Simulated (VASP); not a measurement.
# SnGeH: single point with PBE+D3(BJ)

The system is SnGeH, a slab with vacuum.

```
Ge Sn H
1.0
     4.33841    0.00000    0.00000
    -2.16920    3.75717    0.00000
     0.00000    0.00000   18.07709
Ge Sn H
1 1 1
Direct
  0.33333 0.66667 0.26426
  0.66667 0.33333 0.22127
  0.00000 0.88889 0.44681
```

| Item | Value |
| --- | --- |
| Program | VASP 6.6.1 |
| Task | single point |
| Functional | PBE |
| Dispersion | D3(BJ) |
| Potentials or basis | VASP PAW PBE potentials, release 64 (Ge_d, Sn_d, H) |
| Cutoff | 410 eV |
| k mesh | 6 × 6 × 1 |
| Occupations | gaussian, width 0.05 eV |
| Spin | collinear spin |
| Starting moments | [0.0, 0.0, 1.0] μB |

The largest force is 0.041 eV/Å and the band gap on the k mesh is 0.19 eV. The net moment is 1.00 μB per cell and the site moments are Ge +0.00; Sn +0.01; H +0.38 μB. The valence electrons inside the program's atomic spheres are Ge 12.29; Sn 12.28; H 0.38 and the dispersion energy per atom is -0.115 eV.

Forces in eV/Å, atoms in the order of the input:
```
Ge   0.001  0.000  0.041
Sn  -0.001 -0.001 -0.002
H    0.000  0.001 -0.039
```

Levels at points of the mesh, in eV from the valence-band top:
Spin up:
| k point | band 12 | band 13 | band 14 | band 15 | band 16 | band 17 | band 18 | band 19 |
| --- | --- | --- | --- | --- | --- | --- | --- | --- |
| (0.00, 0.00, 0.00) | -3.50 | -2.96 | -0.18 | -0.18 | 0.51 | 2.39 | 3.74 | 3.74 |
| (0.50, 0.00, 0.00) | -6.52 | -2.94 | -1.56 | -0.98 | 0.76 | 1.74 | 4.69 | 5.54 |
| (0.00, 0.50, 0.00) | -6.52 | -2.94 | -1.57 | -0.97 | 0.76 | 1.75 | 4.63 | 5.49 |
| (0.50, 0.50, 0.00) | -6.52 | -2.94 | -1.57 | -0.96 | 0.74 | 1.73 | 4.78 | 5.52 |
Spin down:
```csv
k point,band 10,band 11,band 12,band 13,band 14,band 15,band 16,band 17,band 18,band 19
"(0.00, 0.00, 0.00)",-21.10,-10.13,-3.24,-0.17,-0.17,0.43,1.95,3.30,3.75,3.75
"(0.50, 0.00, 0.00)",-21.08,-8.41,-6.52,-1.56,-0.97,0.70,1.71,4.13,5.01,6.11
"(0.00, 0.50, 0.00)",-21.08,-8.41,-6.52,-1.56,-0.97,0.71,1.70,4.23,4.94,5.97
"(0.50, 0.50, 0.00)",-21.08,-8.41,-6.52,-1.56,-0.98,0.72,1.72,4.01,5.13,6.23
```

Wall time 8.3 min on 1 thread of Oxide Virtual Turin-like Processor, with other jobs on the host, peak memory 0.47 GiB.

Caveat: spin-orbit coupling is left out, which moves the levels of the heavy elements.
